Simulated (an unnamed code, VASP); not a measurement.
## ZnS3: VASP beside the unnamed code

Contents of INCAR:

```
ALGO = Normal
EDIFF = 1E-6
EDIFFG = -0.04
ENCUT = 600
GGA = PE
IBRION = 2
ISIF = 3
ISMEAR = 0
LASPH = T
LCHARG = F
LREAL = F
LWAVE = F
NELM = 80
NSW = 90
PREC = Accurate
SIGMA = 0.1
```

File KPOINTS:

```
k-points
0
Gamma
  4 4 4
```

File POSCAR:

```
ZnS3
1.0
    4.8541546900      0.0000000000      0.0000000000
    0.0000000000      4.8541546900      0.0000000000
    0.0000000000      0.0000000000      4.2375516800
Zn S
1 3
Direct
    0.0000000000      0.0000000000      0.0000000000
    0.5000000000      0.5000000000      0.0000000000
    0.0000000000      0.5000000000      0.5000000000
    0.5000000000      0.0000000000      0.5000000000
```

Input for the unnamed code:

```yaml
crystal:
  lattice:
    - [4.85415469, 0.0, 0.0]
    - [0.0, 4.85415469, 0.0]
    - [0.0, 0.0, 4.23755168]
  atoms:
    - { symbol: Zn, position: [0.0, 0.0, 0.0] }
    - { symbol: S, position: [0.5, 0.5, 0.0] }
    - { symbol: S, position: [0.0, 0.5, 0.5] }
    - { symbol: S, position: [0.5, 0.0, 0.5] }
basis:
  ecutwfc: 420
kpoints:
  mp_grid: { grid: [4, 4, 4] }
hamiltonian:
  xc: pbe
scf:
  occupations: { method: gaussian, width: 0.1 }
  lower_state_search: "off"
output:
  forces: true
  stress: true
  eigenvalues: true
relax:
  adjacent_minimum: "off"
  f_tol: 0.04
  max_steps: 70
  cell: { stress_tol: 0.4 }
```

Change from the starting cell: species swapped into the Zr3Ag type (P4/mmm, No. 123).

Alike in both runs: task relaxation of cell and atoms; functional PBE; k mesh 4 × 4 × 4; occupations gaussian, width 0.1 eV; no spin polarisation.

|  | VASP | unnamed code |
| --- | --- | --- |
| version | VASP 6.6.1 | unnamed code |
| potentials or method | VASP PAW PBE potentials, release 64 (Zn, S) | scalar-relativistic, plane waves, PAW |
| plane-wave cutoff (eV) | 600 | 420 |
| valence electrons in the cell | 30 | 30 |

The unnamed code gave:

| Quantity | Value |
| --- | --- |
| gap on the k mesh at the Fermi level, each at its own relaxed structure (eV) | none |
| relaxed volume (Å³/atom) | 15.98 |
| relaxed length of the cell vector where the two differ most in proportion (Å) | 4.886 |

Q: Estimate VASP's values.

A: gap on the k mesh at the Fermi level, each at its own relaxed structure (eV): none; relaxed volume (Å³/atom): 16.02; relaxed length of the cell vector where the two differ most in proportion (Å): 4.893.

A gap of «none» marks a metal or a gap that the smearing closes.

The k mesh is coarse, so the values compare programs but aren't converged. Noted on VASP's run: the volume moved by over 15 %.

Time and hardware:

- unnamed code: 52 s of wall time on 1 thread of an Intel Xeon at 2.7 GHz, started by `dft run input.yaml --threads 1 --pin off --max-ram 2560MiB --backend cpu --events-out ev --progress --plain --runs-dir out`.

Each run was timed once on a shared host, so it is rough. The unnamed code's time covers its whole relaxation, of 16 steps. The unnamed code was a development build. These times show the scale of the cost.
